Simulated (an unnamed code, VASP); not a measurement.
# SrLi2CaP2 in VASP and in the unnamed code

The input INCAR:

```
  ALGO = Normal
  EDIFF = 1E-6
  EDIFFG = -0.01
  ENCUT = 600
  GGA = PE
  IBRION = 2
  ISIF = 3
  ISMEAR = 0
  LASPH = True
  LCHARG = False
  LREAL = False
  LWAVE = False
  NELM = 60
  NSW = 100
  PREC = Accurate
  SIGMA = 0.1
```

File KPOINTS:

```
k-points
0
Gamma
  10 10 6
```

POSCAR

```
SrLi2CaP2
1.0
    4.3226791154      0.0000000000      0.0000000000
    0.0000000000      4.3226791154      0.0000000000
    0.0000000000      0.0000000000      6.9281222336
Li Sr Ca P
2 1 1 2
Direct
    0.0000000000      0.5000000000      0.0000000000
    0.5000000000      0.0000000000      0.0000000000
    0.5000000000      0.5000000000      0.5000000000
    0.5000000000      0.5000000000      0.0000000000
    0.0000000000      0.0000000000      0.2244054978
    0.0000000000      0.0000000000      0.7755945022
```

Input for the unnamed code:

```yaml
crystal:
  lattice:
    - [4.3226791154, 0.0, 0.0]
    - [0.0, 4.3226791154, 0.0]
    - [0.0, 0.0, 6.9281222336]
  atoms:
    - { symbol: Li, position: [0.0, 0.5, 0.0] }
    - { symbol: Li, position: [0.5, 0.0, 0.0] }
    - { symbol: Sr, position: [0.5, 0.5, 0.5] }
    - { symbol: Ca, position: [0.5, 0.5, 0.0] }
    - { symbol: P, position: [0.0, 0.0, 0.2244054978] }
    - { symbol: P, position: [0.0, 0.0, 0.7755945022] }
basis:
  ecutwfc: 420
kpoints:
  mp_grid: { grid: [10, 10, 6] }
hamiltonian:
  xc: pbe
scf:
  occupations: { method: gaussian, width: 0.1 }
output:
  forces: true
  stress: true
  eigenvalues: true
  write_density: true
  write_potential: true
  elf: true
  volumetric_format: npy
relax:
  adjacent_minimum: "off"
  f_tol: 0.01
  max_steps: 80
  cell: { stress_tol: 0.05 }
```

Change from the starting cell: species swapped into the BaTi2As2O type (P4/mmm, No. 123).

Alike in both runs: task relaxation of cell and atoms; functional PBE; k mesh 10 × 10 × 6; occupations gaussian, width 0.1 eV; no spin polarisation.

```csv
,VASP,unnamed code
version,VASP 6.6.1,unnamed code
potentials or method,"VASP PAW PBE potentials, release 64 (Li_sv, Sr_sv, Ca_sv, P)","scalar-relativistic, plane waves, PAW"
plane-wave cutoff (eV),600,420
valence electrons in the cell,36,36
```

```tsv
	VASP	unnamed code	unnamed code less VASP
gap on the k mesh at the Fermi level, each at its own relaxed structure (eV)	none	none	-
relaxed volume (Å³/atom)	21.90	21.91	+0.006
relaxed length of the cell vector where the two differ most in proportion (Å)	6.650	6.653	+0.0032
```

A gap of «none» marks a metal or a gap that the smearing closes.

Noted on VASP's run: the cutoff is under 1.25 times that of the potentials, so the pressure is a little rough.

Time and hardware:

- unnamed code: 229 s of wall time on 1 thread of an Arm Neoverse V1, started by `dft run input.yaml --threads 1 --pin off --max-ram 2048MiB --backend cpu --events-out ev --progress --plain --runs-dir out`.

Each time is that of a single run on a shared host, so it is rough. The unnamed code's time covers its whole relaxation, of 10 steps. The unnamed code was a development build. These times show the scale of the cost.
